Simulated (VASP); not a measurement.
Set up this calculation in VASP 6.6.1, as the native input.

```yaml
Task: single point
Functional: r2SCAN
Potentials_or_basis: VASP PAW PBE potentials, release 64 (Cr_pv)
Cutoff: 520 eV
k_mesh: 15 × 15 × 15
Occupations: gaussian, width 0.3 eV
Spin: no spin polarisation
Dipole_correction: no
Further_INCAR_settings: ALGO = Normal; EDIFF = 1e-06; NBANDS = 12
```

The system is Cr.

```
Cr
1.0
    -1.41496    1.41496    1.41496
     1.41496   -1.41496    1.41496
     1.41496    1.41496   -1.41496
Cr
1
Direct
  0.00000 0.00000 0.00000
```

The input as run:

POSCAR

```
Cr
1.0
   -1.4149597590      1.4149597590      1.4149597590
    1.4149597590     -1.4149597590      1.4149597590
    1.4149597590      1.4149597590     -1.4149597590
Cr
1
Direct
    0.0000000000      0.0000000000      0.0000000000
```

INCAR.step1

```
SYSTEM = Cr
PREC = Accurate
ENCUT = 520
ISMEAR = 0
SIGMA = 0.3
LREAL = .FALSE.
LASPH = .TRUE.
NELM = 60
NBANDS = 12
GGA = PE
ALGO = Normal
EDIFF = 1E-4
LWAVE = .TRUE.
LCHARG = .FALSE.
```

INCAR.step2

```
SYSTEM = Cr
PREC = Accurate
ENCUT = 520
EDIFF = 1E-6
ISMEAR = 0
SIGMA = 0.3
LREAL = .FALSE.
LASPH = .TRUE.
NELM = 60
ALGO = Normal
ISIF = 2
LWAVE = .FALSE.
LCHARG = .FALSE.
METAGGA = R2SCAN
LMIXTAU = .TRUE.
NBANDS = 12
ISTART = 1
```

KPOINTS

```
regular mesh
0
G
  15 15 15
  0 0 0
```

Potentials or basis: VASP PAW PBE potentials, release 64 (Cr_pv).

Launch:

```console
$ cat potpaw_PBE.64/Cr_pv/POTCAR > POTCAR
$ cp INCAR.step1 INCAR
$ mpirun -np 1 vasp_std > vasp.out
$ cp INCAR.step2 INCAR
$ mpirun -np 1 vasp_std > vasp.out
```

It gave:

```yaml
Pressure: 0.7 GPa
Band_gap_on_the_k_mesh: zero (band 6 reaches 13.62 eV, above the bottom of band 7 at 10.21 eV)
```

Caveat: the PAW data sets were made with another functional, which shifts forces and pressure a little; the run has no spin polarisation.

Wall time 40 s on 1 thread of Intel Xeon 6975P-C, on a shared host, peak memory 0.13 GiB.
